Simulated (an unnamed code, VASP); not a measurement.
**Two plane-wave programs on Mg2C**

```xyz
3
Lattice="0.0000 2.7109 2.7248 2.7109 0.0000 2.7248 2.7109 2.7109 0.0000" Properties=species:S:1:pos:R:3 pbc="T T T"
C     0.0000    0.0000    0.0000
Mg    1.3555    1.3555    1.3624
Mg    4.0664    4.0664    4.0872
```

Change from the starting cell: uniaxial_z strain +0.5%.

Alike in both runs: task single point; functional HSE06; k mesh 6 × 6 × 6; no spin polarisation.

|  | VASP | unnamed code |
| --- | --- | --- |
| version | VASP 6.6.1 | unnamed code |
| potentials or method | VASP PAW PBE potentials, release 64 (C, Mg) | plane waves, PAW |
| plane-wave cutoff (eV) | 520 | 420 |
| occupations | gaussian, width 0.01 eV | fixed |
| valence electrons in the cell | 8 | 24 |

The unnamed code gave:

```
gap on the k mesh at the Fermi level (eV)                     : 1.38
pressure (GPa)                                                : -1.0
traceless stress, the component that is largest in VASP (GPa) : -1.01
```

Q: Which values does VASP return?

A: gap on the k mesh at the Fermi level (eV): 1.38; pressure (GPa): -1.1; traceless stress, the component that is largest in VASP (GPa): -1.01.

VASP's potentials hold 8 valence electrons a cell and the unnamed code's 24, so a difference there can come from the potentials and not from the codes. The unnamed code's warnings: stress exchange threshold loose, stress scf threshold loose.

Time and hardware:

|  | VASP | unnamed code |
| --- | --- | --- |
| wall time | not given | 23 s |
| run on | 1 core | 4 threads |
| processor | Intel Xeon 6975P-C (Granite Rapids) | not recorded |
| launch command | `mpirun -np 1 vasp_std > vasp.out` | `dft run input.yaml --threads 4 --pin off --max-ram 3686MiB --backend cpu --events-out ev --progress --plain --runs-dir out` |

Each run was timed once on a shared host, so it is rough. A run may also have computed things that aren't shown. The unnamed code was a development build. These times show the scale of the cost.
